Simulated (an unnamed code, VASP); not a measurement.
Mn in VASP and in the unnamed code

```xyz
29
Lattice="-4.4000 4.4000 4.4000 4.4000 -4.4000 4.4000 4.4000 4.4000 -4.4000" Properties=species:S:1:pos:R:3 pbc="T T T"
Mn    7.1896    1.6104    1.6104
Mn   -1.2584    1.2584    4.1008
Mn   -1.2584    4.1008    1.2584
Mn    3.6168    5.1832    1.9536
Mn   -0.7832    6.3536    0.7832
Mn   -1.9536    3.6168    3.6168
Mn    1.6104   -1.6104    1.6104
Mn    1.2584   -1.2584    4.1008
Mn    4.1008   -1.2584    1.2584
Mn    0.7832   -0.7832    6.3536
Mn    1.9536    3.6168    5.1832
Mn    3.6168   -1.9536    3.6168
Mn    1.6104    1.6104   -1.6104
Mn    4.1008    1.2584   -1.2584
Mn    1.2584    4.1008   -1.2584
Mn    6.3536    0.7832   -0.7832
Mn    5.1832    1.9536    3.6168
Mn    3.6168    3.6168   -1.9536
Mn    0.0000    0.0000    0.0000
Mn    2.7896    2.7896    2.7896
Mn    3.1416    3.1416    0.2992
Mn    0.2992    3.1416    3.1416
Mn    3.1416    0.2992    3.1416
Mn    1.2584    1.2584    4.6992
Mn    4.6992    1.2584    1.2584
Mn    1.2584    4.6992    1.2584
Mn    0.7832    0.7832    2.4464
Mn    2.4464    0.7832    0.7832
Mn    0.7832    2.4464    0.7832
```

Alike in both runs: task relaxation of cell and atoms; functional revPBE; k mesh 3 × 3 × 3; occupations fermi-dirac, width 0.05 eV; collinear spin.

```csv
,VASP,unnamed code
version,VASP 6.6.1,unnamed code
potentials or method,"VASP PAW PBE potentials, release 64 (Mn_pv)","plane waves (420 eV) with PAW, scalar-relativistic"
plane-wave cutoff (eV),600,420
valence electrons in the cell,377,435
```

The unnamed code gave:

```
net moment per atom (μB)                                                      : 0.05
size of the moment on the site where the two differ most (μB)                 : 2.46
relaxed volume (Å³/atom)                                                      : 11.28
relaxed length of the cell vector where the two differ most in proportion (Å) : 7.519
```

Problem. What did VASP give for the same quantities?

Solution. net moment per atom (μB): 0.05; size of the moment on the site where the two differ most (μB): 2.57; relaxed volume (Å³/atom): 11.30; relaxed length of the cell vector where the two differ most in proportion (Å): 7.523.

VASP's potentials were made for PBE, not for revPBE. Site moments also hang on the region over which each program counts them. VASP's potentials hold 377 valence electrons a cell and the unnamed code's 435, so a difference there can come from the potentials and not from the codes.
